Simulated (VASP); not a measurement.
# TiO (Pm-3m) in VASP: a series of runs, part 2 of 2

VASP 6.6.1. Earlier steps stand in the parts before.

## Step 4: Single point, PBEsol

The input, INCAR:

```
SYSTEM = TiO
  PREC = Accurate
  ENCUT = 520
  EDIFF = 1E-6
  ISMEAR = 0
  SIGMA = 0.1
  LREAL = .False.
  LASPH = .True.
  NELM = 100
  ALGO = Fast
  ISIF = 2
  LWAVE = .False.
  LCHARG = .False.
  GGA = PS
  NBANDS = 36
```

The input, KPOINTS:

```
Automatic mesh
0
Gamma
  10 10 10
  0 0 0
```

The input, POSCAR:

```
TiO
1.0
    4.0335005750      0.0000000000      0.0000000000
    0.0000000000      4.0335005750      0.0000000000
    0.0000000000      0.0000000000      4.0335005750
Ti O
3 3
Direct
    0.5000000000      0.5000000000      0.0000000000
    0.0000000000      0.5000000000      0.5000000000
    0.5000000000      0.0000000000      0.5000000000
    0.0000000000      0.5000000000      0.0000000000
    0.5000000000      0.0000000000      0.0000000000
    0.0000000000      0.0000000000      0.5000000000
```

Potentials or basis: VASP PAW PBE potentials, release 64 (Ti_sv, O).

Run with:

```sh
$ cat potpaw_PBE.64/Ti_sv/POTCAR potpaw_PBE.64/O/POTCAR > POTCAR
$ mpirun -np 1 vasp_std > vasp.out
```

OUTCAR:

```text
SYSTEM = TiO
   PREC = Accurate
   ENCUT = 520
   EDIFF = 1E-6
   ISMEAR = 0
   LREAL = .False.
   LASPH = .True.
   NELM = 100
   ISIF = 2
   GGA = PS

 ion  position               nearest neighbor table
   1  0.500  0.500  0.000-   4 2.02   5 2.02   5 2.02   4 2.02   2 2.85   3 2.85   3 2.85   2 2.85
                             3 2.85   2 2.85   3 2.85   2 2.85
   2  0.000  0.500  0.500-   4 2.02   6 2.02   4 2.02   6 2.02   1 2.85   1 2.85   3 2.85   3 2.85
                             1 2.85   3 2.85   1 2.85   3 2.85
   3  0.500  0.000  0.500-   5 2.02   6 2.02   5 2.02   6 2.02   1 2.85   1 2.85   1 2.85   2 2.85
[... 1149 lines left out ...]
  Total        0.2005463      0.2005463      0.2005463      0.0000000      0.0000000      0.0000000
  in kB        4.8964217      4.8964217      4.8964217      0.0000000      0.0000000      0.0000000
  external PRESSURE =       4.8964217 kB  Pullay stress =       0.0000000 kB

 VOLUME and BASIS-vectors are now :
 -----------------------------------------------------------------------------
  energy-cutoff  :      520.00
  volume of cell :       65.62
      direct lattice vectors                 reciprocal lattice vectors
     4.033500575  0.000000000  0.000000000     0.247923604  0.000000000  0.000000000
     0.000000000  4.033500575  0.000000000     0.000000000  0.247923604  0.000000000
     0.000000000  0.000000000  4.033500575     0.000000000  0.000000000  0.247923604

 POSITION                                       TOTAL-FORCE (eV/Angst)
 -----------------------------------------------------------------------------------
      2.01675      2.01675      0.00000         0.000000      0.000000      0.000000
      0.00000      2.01675      2.01675         0.000000      0.000000      0.000000
      2.01675      0.00000      2.01675         0.000000      0.000000      0.000000
      0.00000      2.01675      0.00000         0.000000      0.000000      0.000000
      2.01675      0.00000      0.00000         0.000000      0.000000      0.000000
      0.00000      0.00000      2.01675         0.000000      0.000000      0.000000
 -----------------------------------------------------------------------------------
    total drift:                                0.000000      0.000000     -0.000000

  FREE ENERGIE OF THE ION-ELECTRON SYSTEM (eV)
  ---------------------------------------------------
  free  energy   TOTEN  =       -56.0070658310 eV

  energy  without entropy=      -55.9815494650  energy(sigma->0) =      -55.99430765
```

OSZICAR:

```text
N       E                     dE             d eps       ncg     rms          rms(c)
DAV:   1     0.781932815141E+03    0.78193E+03   -0.27528E+04  4152   0.188E+03
DAV:   2     0.607840263053E+02   -0.72115E+03   -0.69506E+03  4100   0.565E+02
DAV:   3    -0.575904161774E+02   -0.11837E+03   -0.11580E+03  6164   0.204E+02
[... 28 lines left out ...]
RMM:  32    -0.560070620254E+02   -0.17195E-05   -0.20596E-05  4167   0.101E-02    0.220E-03
RMM:  33    -0.560070633168E+02   -0.12914E-05   -0.16017E-05  3924   0.940E-03    0.219E-03
RMM:  34    -0.560070643773E+02   -0.10605E-05   -0.13195E-05  3846   0.886E-03    0.226E-03
RMM:  35    -0.560070651736E+02   -0.79630E-06   -0.10120E-05  3712   0.822E-03    0.229E-03
RMM:  36    -0.560070658310E+02   -0.65739E-06   -0.85102E-06  3602   0.781E-03
   1 F= -.56007066E+02 E0= -.55994308E+02  d E =-.255164E-01
```

stdout:

```text
POSCAR found type information on POSCAR TiO
 POSCAR found :  2 types and       6 ions
 scaLAPACK will be used
 -----------------------------------------------------------------------------
|                                                                             |
|                                                                             |
|     You enforced a specific xc type in the INCAR file but a different       |
[... 25 lines left out ...]
WARNING in EDDRMM: call to ZHEGV failed, returncode =   6  3     14
WARNING in EDDRMM: call to ZHEGV failed, returncode =   6  3     22
WARNING in EDDRMM: call to ZHEGV failed, returncode =   8  4      6
WARNING in EDDRMM: call to ZHEGV failed, returncode =   6  3     10
WARNING in EDDRMM: call to ZHEGV failed, returncode =   8  4     23
WARNING in EDDRMM: call to ZHEGV failed, returncode =   6  3     17
WARNING in EDDRMM: call to ZHEGV failed, returncode =   6  3     19
```

Run time: 2.9 min. Hardware: 1 thread of Oxide Virtual Turin-like, shared host; peak memory 0.2 GiB.

Results:

* Free energy: -56.0071 eV
* Pressure: 0.5 GPa
* Band gap on the k mesh: zero (bands 27 and 28 overlap by 2.01 eV)

Levels at points of the mesh, in eV from the Fermi level:
| k point | band 25 | band 26 | band 27 | band 28 | band 29 | band 30 |
| --- | --- | --- | --- | --- | --- | --- |
| (0.00, 0.00, 0.00) | -3.04 | -1.60 | -1.60 | -1.60 | 1.36 | 1.36 |
| (0.50, 0.00, 0.00) | -2.68 | -1.18 | 0.41 | 0.41 | 0.74 | 1.37 |
| (0.50, 0.50, 0.00) | -1.34 | -0.80 | -0.01 | -0.01 | 1.95 | 2.00 |
| (0.50, 0.50, 0.50) | -0.68 | -0.68 | -0.68 | 0.60 | 2.75 | 2.75 |

Caveat: the PAW data sets were made with another functional, which shifts forces and pressure a little; semilocal functionals often make such compounds metallic where correlation or magnetic order opens a gap, which also shifts bond lengths.

## Step 5: Relaxation of cell and atoms, PBEsol

This run uses another cell than the first one, of 11.31 Å³/atom.

The input, INCAR:

```
SYSTEM = TiO
PREC = Accurate ; ENCUT = 600
EDIFF = 1E-6 ; ISMEAR = 0
SIGMA = 0.1 ; LREAL = .False.
LASPH = .True. ; NELM = 80
ALGO = Fast ; ISIF = 3
LWAVE = .False. ; LCHARG = .False.
GGA = PS ; IBRION = 2
NSW = 70 ; EDIFFG = -0.005
```

KPOINTS is that of step 4.

POSCAR: that of step 4 with these lines changed.

```diff
@@ -2,5 +2,5 @@
 1.0
-    4.0335005750      0.0000000000      0.0000000000
-    0.0000000000      4.0335005750      0.0000000000
-    0.0000000000      0.0000000000      4.0335005750
+    4.0790869928      0.0000000000      0.0000000000
+    0.0000000000      4.0790869928      0.0000000000
+    0.0000000000      0.0000000000      4.0790869928
 Ti O
```

Potentials or basis: VASP PAW PBE potentials, release 64 (Ti_sv, O).

Run with:

```sh
$ cat potpaw_PBE.64/Ti_sv/POTCAR potpaw_PBE.64/O/POTCAR > POTCAR
$ mpirun -np 1 vasp_std > vasp.out
```

OUTCAR:

```text
SYSTEM = TiO
   PREC = Accurate
   ENCUT = 600
   EDIFF = 1E-6
   ISMEAR = 0
   LREAL = .False.
   LASPH = .True.
   NELM = 80
   ISIF = 3
   GGA = PS
   IBRION = 2
   NSW = 70
   EDIFFG = -0.005

 ion  position               nearest neighbor table
   1  0.500  0.500  0.000-   4 2.04   5 2.04   5 2.04   4 2.04   2 2.88   3 2.88   3 2.88   2 2.88
                             3 2.88   2 2.88   3 2.88   2 2.88
   2  0.000  0.500  0.500-   4 2.04   6 2.04   4 2.04   6 2.04   1 2.88   1 2.88   3 2.88   3 2.88
                             1 2.88   3 2.88   1 2.88   3 2.88
   3  0.500  0.000  0.500-   5 2.04   6 2.04   5 2.04   6 2.04   1 2.88   1 2.88   1 2.88   2 2.88
                             1 2.88   2 2.88   2 2.88   2 2.88
   4  0.000  0.500  0.000-   1 2.04   2 2.04   2 2.04   1 2.04
   5  0.500  0.000  0.000-   1 2.04   3 2.04   3 2.04   1 2.04
   6  0.000  0.000  0.500-   2 2.04   3 2.04   2 2.04   3 2.04

  LATTYP: Found a simple cubic cell.
[... 282 lines left out ...]

 E-fermi :   8.3474     XC(G=0): -12.2474

 val. band max:        8.3408532727   @ k =   0.5000   0.5000   0.0000
 cond. band min:       8.3509034963   @ k =   0.4000   0.3000   0.2000
 fundamental gap:      0.0100502236
 Fermi energy:         8.3473716260

 k-point     1 :       0.0000    0.0000    0.0000
  band No.  band energies     occupation
      1     -48.5860      2.00000
      2     -48.4200      2.00000
      3     -48.4200      2.00000
      4     -25.2153      2.00000
      5     -25.2153      2.00000
      6     -25.2153      2.00000
[... 829 lines left out ...]
     31      10.2489      0.00000
     32      10.3600      0.00000

 [... further k-points ...]

------------------------ aborting loop because EDIFF is reached ----------------------------------------

  FORCE on cell =-STRESS in cart. coord.  units (eV):
  Direction    XX          YY          ZZ          XY          YZ          ZX
  --------------------------------------------------------------------------------------
  -------------------------------------------------------------------------------------
  Total       -0.0254432     -0.0254432     -0.0254432      0.0000000     -0.0000000      0.0000000
  in kB       -0.6202239     -0.6202239     -0.6202239      0.0000000     -0.0000000      0.0000000
  external PRESSURE =      -0.6202239 kB  Pullay stress =       0.0000000 kB
[... 21 lines left out ...]
  FREE ENERGIE OF THE ION-ELECTRON SYSTEM (eV)
  ---------------------------------------------------
  free  energy   TOTEN  =       -56.0178726918 eV

  energy  without entropy=      -55.9923286198  energy(sigma->0) =      -56.00510066

 reached required accuracy - stopping structural energy minimisation
```

OSZICAR:

```text
N       E                     dE             d eps       ncg     rms          rms(c)
DAV:   1     0.822118667729E+03    0.82212E+03   -0.30841E+04  3616   0.230E+03
DAV:   2     0.782590292238E+02   -0.74386E+03   -0.73163E+03  3608   0.653E+02
DAV:   3    -0.562041721471E+02   -0.13446E+03   -0.13256E+03  5992   0.229E+02
[... 74 lines left out ...]
RMM:  17    -0.560178683649E+02   -0.27276E-05   -0.32213E-05  4364   0.269E-02    0.374E-03
RMM:  18    -0.560178698578E+02   -0.14929E-05   -0.22521E-05  4338   0.258E-02    0.488E-03
RMM:  19    -0.560178709789E+02   -0.11211E-05   -0.13781E-05  3506   0.190E-02    0.325E-03
RMM:  20    -0.560178722116E+02   -0.12327E-05   -0.12270E-05  3840   0.186E-02    0.175E-03
RMM:  21    -0.560178726918E+02   -0.48019E-06   -0.73372E-06  3108   0.138E-02
   3 F= -.56017873E+02 E0= -.56005101E+02  d E =-.468936E-01
```

It took 15 min on 1 thread of Oxide Virtual Turin-like, shared host; peak memory 0.26 GiB.

What came out:

```yaml
Free_energy: -56.0179 eV
Relaxed_volume: 10.95 Å³/atom
Relaxed_cell: a = 4.036 Å, b = 4.036 Å, c = 4.036 Å, α = 90.00°, β = 90.00°, γ = 90.00°
Space_group_after_relaxing_to_0.1_Å: Pm-3m (No. 221)
Energy_gained_by_relaxing: 7.8 meV/atom
Ionic_steps: 3
Pressure_after_relaxing: -0.1 GPa
Band_gap_on_the_k_mesh: zero (bands 27 and 28 overlap by 2.00 eV)
```

Step by step:
```
step  energy change (eV)  largest force (eV/Å)  pressure (GPa)  volume (Å³)
   1              0.0000                0.0000           -6.73        67.87
   2              0.0186                0.0000            9.02        63.31
   3             -0.0469                0.0000           -0.06        65.73
```

Final structure:
```
Ti O
1.0
     4.03563    0.00000    0.00000
     0.00000    4.03563    0.00000
     0.00000    0.00000    4.03563
Ti O
3 3
Direct
  0.50000 0.50000 0.00000
  0.00000 0.50000 0.50000
  0.50000 0.00000 0.50000
  0.00000 0.50000 0.00000
  0.50000 0.00000 0.00000
  0.00000 0.00000 0.50000
```

Caveat: the PAW data sets were made with another functional, which shifts forces and pressure a little; semilocal functionals often make such compounds metallic where correlation or magnetic order opens a gap, which also shifts bond lengths.
